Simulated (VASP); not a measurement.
# Si (Fm-3m) in VASP: notebook, part 2 of 2

VASP 6.6.1. Earlier steps stand in the parts before.

### 3 Single point, r2SCAN (volume scaled by 0.88)

File POSCAR:

```
Si
1.0
    0.0000000000      1.8212367527      1.8212367527
    1.8212367527      0.0000000000      1.8212367527
    1.8212367527      1.8212367527      0.0000000000
Si
1
Direct
    0.0000000000      0.0000000000      0.0000000000
```

File INCAR.step1:

```
SYSTEM = Si
PREC     = Accurate       ! precision mode
ENCUT    = 520            ! plane-wave cutoff, eV
ISMEAR   = -1             ! smearing method
SIGMA    = 0.1            ! smearing width, eV
LREAL    = .False.        ! projectors in reciprocal space
LASPH    = .True.         ! aspherical terms in the spheres
NELM     = 60             ! most SCF steps
NBANDS   = 8              ! bands
GGA      = PE             ! functional
ALGO     = Normal         ! electronic algorithm
EDIFF    = 1E-4           ! SCF threshold, eV
LWAVE    = .True.         ! write WAVECAR
LCHARG   = .False.        ! write CHGCAR
```

File INCAR.step2:

```
SYSTEM = Si
PREC     = Accurate       ! precision mode
ENCUT    = 520            ! plane-wave cutoff, eV
EDIFF    = 1E-6           ! SCF threshold, eV
ISMEAR   = -1             ! smearing method
SIGMA    = 0.1            ! smearing width, eV
LREAL    = .False.        ! projectors in reciprocal space
LASPH    = .True.         ! aspherical terms in the spheres
NELM     = 60             ! most SCF steps
ALGO     = Normal         ! electronic algorithm
ISIF     = 2              ! what is computed and relaxed
LWAVE    = .False.        ! write WAVECAR
LCHARG   = .True.         ! write CHGCAR
METAGGA  = R2SCAN         ! meta-GGA
LMIXTAU  = .True.       
LELF     = .True.         ! ELF
LVHAR    = .True.       
NBANDS   = 8              ! bands
ISTART   = 1
```

File KPOINTS:

```
regular mesh
0
Gamma
  16 16 16
  0 0 0
```

Potentials or basis: VASP PAW PBE potentials, release 64 (Si).

Run with:

```
> cat potpaw_PBE.64/Si/POTCAR > POTCAR
> cp INCAR.step1 INCAR
> mpirun -np 1 vasp_std > vasp.out
> cp INCAR.step2 INCAR
> mpirun -np 1 vasp_std > vasp.out
```

OUTCAR:

```text
SYSTEM = Si
   PREC = Accurate
   ENCUT = 520
   EDIFF = 1E-6
   ISMEAR = -1
   LREAL = .False.
   LASPH = .True.
   NELM = 60
   ISIF = 2
   METAGGA = R2SCAN
   ISTART = 1

 ion  position               nearest neighbor table
   1  0.000  0.000  0.000-

  LATTYP: Found a face centered cubic cell.
 ALAT       =     3.6424735054

  Lattice vectors:

 A1 = (   0.0000000000,   1.8212367527,   1.8212367527)
 A2 = (   1.8212367527,   0.0000000000,   1.8212367527)
 A3 = (   1.8212367527,   1.8212367527,   0.0000000000)

Analysis of symmetry for initial positions (statically):
=====================================================================
 Subroutine PRICEL returns:
 Original cell was already a primitive cell.

 Routine SETGRP: Setting up the symmetry group for a
 face centered cubic supercell.

 Subroutine GETGRP returns: Found 48 space group operations
 (whereof 48 operations were pure point group operations)
 out of a pool of 48 trial point group operations.

The static configuration has the point symmetry O_h .

[... 151 lines left out ...]
  ext. energy  EPLUGINS =         0.00000000
  ---------------------------------------------------
  free energy    TOTEN  =        -7.95741938 eV

  energy without entropy =       -7.94438608  energy(sigma->0) =       -7.95090273

 E-fermi :  12.8274     XC(G=0): -12.7810

 val. band max:       12.8191933958   @ k =  -0.2500   0.4375   0.1875
 cond. band min:      12.8425799650   @ k =  -0.4375   0.3750   0.1875
 fundamental gap:      0.0233865692
 Fermi energy:        12.8273661909

 k-point     1 :       0.0000    0.0000    0.0000
  band No.  band energies     occupation
      1      -4.4527      2.00000
      2      26.1636      0.00000
      3      26.1636      0.00000
      4      26.1636      0.00000
      5      27.2913      0.00000
      6      27.2913      0.00000
      7      27.2913      0.00000
      8      32.0613      0.00000
[... 243 lines left out ...]
 k-point    24 :      -0.0625    0.0625    0.0000
  band No.  band energies     occupation
      1      -4.0898      2.00000
      2      22.4091      0.00000
      3      23.1736      0.00000
      4      26.5169      0.00000
      5      27.4568      0.00000
      6      29.0284      0.00000
      7      29.8091      0.00000
      8      32.2914      0.00000

 [... further k-points ...]
[... 5 lines left out ...]
  --------------------------------------------------------------------------------------
  -------------------------------------------------------------------------------------
  Total        1.1807809      1.1807809      1.1807809     -0.0000000      0.0000000     -0.0000000
  in kB      156.5851972    156.5851972    156.5851972     -0.0000000      0.0000000     -0.0000000
  external PRESSURE =     156.5851972 kB  Pullay stress =       0.0000000 kB

 VOLUME and BASIS-vectors are now :
 -----------------------------------------------------------------------------
  energy-cutoff  :      520.00
  volume of cell :       12.08
      direct lattice vectors                 reciprocal lattice vectors
     0.000000000  1.821236753  1.821236753    -0.274538716  0.274538716  0.274538716
     1.821236753  0.000000000  1.821236753     0.274538716 -0.274538716  0.274538716
     1.821236753  1.821236753  0.000000000     0.274538716  0.274538716 -0.274538716

 POSITION                                       TOTAL-FORCE (eV/Angst)
 -----------------------------------------------------------------------------------
      0.00000      0.00000      0.00000        -0.000000      0.000000     -0.000000
 -----------------------------------------------------------------------------------
    total drift:                                0.000000      0.000000     -0.000000

  FREE ENERGIE OF THE ION-ELECTRON SYSTEM (eV)
  ---------------------------------------------------
  free  energy   TOTEN  =        -7.9574193845 eV

  energy  without entropy=       -7.9443860806  energy(sigma->0) =       -7.95090273
```

OUTCAR.step1:

```text
SYSTEM = Si
   PREC = Accurate
   ENCUT = 520
   ISMEAR = -1
   LREAL = .False.
   LASPH = .True.
[... 480 lines left out ...]
 -----------------------------------------------------------------------------------
      0.00000      0.00000      0.00000         0.000000      0.000000     -0.000000
 -----------------------------------------------------------------------------------
    total drift:                                0.000000      0.000000     -0.000000

  FREE ENERGIE OF THE ION-ELECTRON SYSTEM (eV)
  ---------------------------------------------------
  free  energy   TOTEN  =        -4.7505880197 eV

  energy  without entropy=       -4.7363556361  energy(sigma->0) =       -4.74347183
```

OSZICAR.step1:

```text
N       E                     dE             d eps       ncg     rms          rms(c)
DAV:   1    -0.230067515139E+01   -0.23007E+01   -0.19054E+03  2536   0.387E+02
DAV:   2    -0.476672202693E+01   -0.24660E+01   -0.23394E+01  3496   0.310E+01
DAV:   3    -0.477962051329E+01   -0.12898E-01   -0.12883E-01  2752   0.233E+00
DAV:   4    -0.477962928611E+01   -0.87728E-05   -0.87719E-05  3784   0.649E-02
DAV:   5    -0.477962928682E+01   -0.70622E-09   -0.12687E-08  2680   0.447E-04    0.378E+00
DAV:   6    -0.476148793159E+01    0.18141E-01   -0.36079E-03  2824   0.278E-01    0.210E+00
DAV:   7    -0.475065200113E+01    0.10836E-01   -0.76669E-03  2824   0.408E-01    0.163E-01
DAV:   8    -0.475058801967E+01    0.63981E-04   -0.26944E-05  2872   0.411E-02
   1 F= -.47505880E+01 E0= -.47434718E+01  d E =-.142324E-01
```

It took 20 s on 1 thread of Intel Xeon 6975P-C (Granite Rapids), shared host; peak memory 0.12 GiB.

What came out:

```yaml
Free_energy: -7.9574 eV
Pressure: 15.7 GPa
Band_gap_on_the_k_mesh: zero (band 2 reaches 26.16 eV, above the bottom of band 3 at 9.35 eV)
```

Caveat: the PAW data sets were made with another functional, which shifts forces and pressure a little.
